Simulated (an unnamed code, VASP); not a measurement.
# NiPt5: VASP beside the unnamed code

INCAR

```
SYSTEM = NiPt5
ALGO = Fast
EDIFF = 1E-6
EDIFFG = -0.04
ENCUT = 600
GGA = PE
IBRION = 2
ISIF = 3
ISMEAR = 0
ISPIN = 2
LASPH = .True.
LCHARG = .False.
LMAXMIX = 4
LORBIT = 11
LREAL = .False.
LWAVE = .False.
MAGMOM = 2 0 0 0 0 0
NELM = 150
NSW = 90
PREC = Accurate
SIGMA = 0.1
```

File KPOINTS:

```
k-points
0
Gamma
  6 6 2
  0 0 0
```

Contents of POSCAR:

```
NiPt5
1.0
    2.7739021700      0.0000000000      0.0000000000
    0.0000000000      2.7739021700      0.0000000000
    0.0000000000      0.0000000000     11.7686701900
Ni Pt
1 5
Direct
    0.0000000000      0.0000000000      0.0000000000
    0.0000000000      0.0000000000      0.6666666700
    0.5000000000      0.5000000000      0.8333333300
    0.5000000000      0.5000000000      0.1666666700
    0.0000000000      0.0000000000      0.3333333300
    0.5000000000      0.5000000000      0.5000000000
```

Input for the unnamed code:

```yaml
crystal:
  lattice:
    - [2.77390217, 0.0, 0.0]
    - [0.0, 2.77390217, 0.0]
    - [0.0, 0.0, 11.76867019]
  atoms:
    - { symbol: Ni, position: [0.0, 0.0, 0.0], spin: 2.0 }
    - { symbol: Pt, position: [0.0, 0.0, 0.66666667] }
    - { symbol: Pt, position: [0.5, 0.5, 0.83333333] }
    - { symbol: Pt, position: [0.5, 0.5, 0.16666667] }
    - { symbol: Pt, position: [0.0, 0.0, 0.33333333] }
    - { symbol: Pt, position: [0.5, 0.5, 0.5] }
basis:
  ecutwfc: 420
kpoints:
  mp_grid: { grid: [6, 6, 2] }
hamiltonian:
  xc: pbe
scf:
  occupations: { method: gaussian, width: 0.1 }
  lower_state_search: "off"
output:
  forces: true
  stress: true
  eigenvalues: true
  populations: true
magnetization:
  spin_polarized: true
relax:
  adjacent_minimum: "off"
  f_tol: 0.04
  max_steps: 70
  cell: { stress_tol: 0.4 }
```

Alike in both runs: task relaxation of cell and atoms; functional PBE; k mesh 6 × 6 × 2; occupations gaussian, width 0.1 eV; collinear spin.

|  | VASP | unnamed code |
| --- | --- | --- |
| version | VASP 6.6.1 | unnamed code |
| potentials or method | VASP PAW PBE potentials, release 64 (Ni, Pt) | scalar-relativistic, plane waves, PAW |
| plane-wave cutoff (eV) | 600 | 420 |
| valence electrons in the cell | 60 | 108 |

|  | VASP | unnamed code | unnamed code less VASP |
| --- | --- | --- | --- |
| gap on the k mesh at the Fermi level, each at its own relaxed structure (eV) | none | none | - |
| net moment per atom (μB) | 0.24 | 0.24 | +0.005 |
| size of the moment on the site where the two differ most (μB) | 0.70 | 0.74 | +0.039 |
| relaxed volume (Å³/atom) | 14.83 | 14.85 | +0.017 |
| relaxed length of the cell vector where the two differ most in proportion (Å) | 11.559 | 11.571 | +0.0121 |

Site moments also hang on the region over which each program counts them. A gap of «none» marks a metal or a gap that the smearing closes. VASP's potentials hold 60 valence electrons a cell and the unnamed code's 108, so a difference there can come from the potentials and not from the codes.

The k mesh is coarse, so the values compare programs but aren't converged. Neither program's run includes spin-orbit coupling.

Cost of the runs:

- unnamed code: 211 s of wall time on 1 thread of an Intel Xeon at 2.5 GHz (Skylake/Cascade Lake), started by `dft run input.yaml --threads 1 --pin off --max-ram 2560MiB --backend cpu --events-out ev --progress --plain --runs-dir out`.

Each run was timed once on a host shared with other jobs, which can slow it. The unnamed code's time covers its whole relaxation, of 5 steps. The unnamed code was a development build. These times show the scale of the cost.
